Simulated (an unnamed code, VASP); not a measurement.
**Two plane-wave programs on MgSe**

```xyz
2
Lattice="0.0297 2.9838 2.9838 2.9838 0.0297 2.9838 2.9838 2.9838 0.0297" Properties=species:S:1:pos:R:3 pbc="T T T"
Mg    0.0000    0.0000    0.0000
Se    1.4993    1.4993    1.4993
```

Alike in both runs: task single point; functional PBE; k mesh 5 × 5 × 5; no spin polarisation.

```csv
,VASP,unnamed code
version,VASP 6.6.1,unnamed code
potentials or method,"VASP PAW PBE potentials, release 64 (Mg, Se), cutoff 600 eV","plane waves, PAW"
occupations,"gaussian, width 0.01 eV",fixed
valence electrons in the cell,8,26
```

|  | VASP | unnamed code | unnamed code less VASP |
| --- | --- | --- | --- |
| pressure (GPa) | 1.4 | 1.4 | +0.04 |
| traceless stress, the component that is largest in VASP (GPa) | -0.44 | -0.43 | +0.003 |

VASP's potentials hold 8 valence electrons a cell and the unnamed code's 26, so a difference there can come from the potentials and not from the codes.
